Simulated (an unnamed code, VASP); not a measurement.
**Ti3Al in VASP and in the unnamed code**

```
CELL_PARAMETERS angstrom
2.85611 0.00000 0.00000
-1.42806 2.47346 0.00000
0.00000 0.00000 9.08990
ATOMIC_POSITIONS crystal
Ti 0.66667 0.33333 0.00000
Ti 0.33333 0.66667 0.75055
Ti 0.33333 0.66667 0.24945
Al 0.66667 0.33333 0.50000
```

Alike in both runs: functional LDA; k mesh 12 × 12 × 4; occupations fermi-dirac, width 0.15 eV; no spin polarisation.

The unnamed code relaxed the structure, and its values are those at the end. VASP's run is a single point on that final structure, the one shown.

```csv
,VASP,unnamed code
version,VASP 6.6.1,unnamed code
potentials or method,"VASP PAW LDA potentials, release 64 (Ti_sv, Al)","scalar-relativistic, plane waves, PAW"
plane-wave cutoff (eV),520,420
valence electrons in the cell,39,39
```

|  | VASP | unnamed code | unnamed code less VASP |
| --- | --- | --- | --- |
| gap on the k mesh at the Fermi level (eV) | none | none | - |
| pressure (GPa) | 0.0 | 0.0 | +0.04 |
| rms of the force components (eV/Å) | 0.004 | 0.000 | -0.0041 |

The unnamed code warns that its potentials were made for another functional, while VASP's fit it. LDA's correlation is that of Perdew and Zunger in VASP and of Perdew and Wang (1992) in the unnamed code. A gap of «none» marks a metal or a gap that the smearing closes.

Run times:

- unnamed code: 8.7 s of wall time on 4 threads of an Intel Xeon Platinum 8488C (Sapphire Rapids), started by `dft run input.yaml --threads 4 --pin off --max-ram 10240MiB --backend cpu --events-out ev --progress --plain --runs-dir out`.

Each run was timed once on a shared host, so it is rough. The unnamed code's time covers its whole relaxation, of 5 steps. The unnamed code was a development build. These times show the scale of the cost.
